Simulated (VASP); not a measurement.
A run of VASP 6.6.1:

INCAR

```
SYSTEM = InP
PREC = Accurate
ENCUT = 500
EDIFF = 1E-6
ISMEAR = 0
SIGMA = 0.02
LREAL = .FALSE.
LASPH = .TRUE.
NELM = 120
ALGO = Normal
ISIF = 2
LWAVE = .FALSE.
LCHARG = .FALSE.
GGA = PE
NBANDS = 16
GGA_COMPAT = .FALSE.
```

KPOINTS

```
Automatic mesh
0
G
  14 14 14
  0 0 0
```

POSCAR

```
InP
1.0
    0.0000000000      2.9305000000      2.9305000000
    2.9305000000      0.0000000000      2.9305000000
    2.9305000000      2.9305000000      0.0000000000
In P
1 1
Direct
    0.0000000000      0.0000000000      0.0000000000
    0.2500000000      0.2500000000      0.2500000000
```

Potentials or basis: VASP PAW PBE potentials, release 64 (In_d, P).

Run with:

```bash
$ cat potpaw_PBE.64/In_d/POTCAR potpaw_PBE.64/P/POTCAR > POTCAR
$ mpirun -np 1 vasp_std > vasp.out
```

Hardware: 1 thread of Intel Xeon 8481C, on a shared host.

Problem. Estimate the wall time of this run.

Solution. Run time: 56 s on 1 thread of Intel Xeon 8481C, on a shared host, peak memory 0.22 GiB. Counts: scf iterations 12, k points 104.
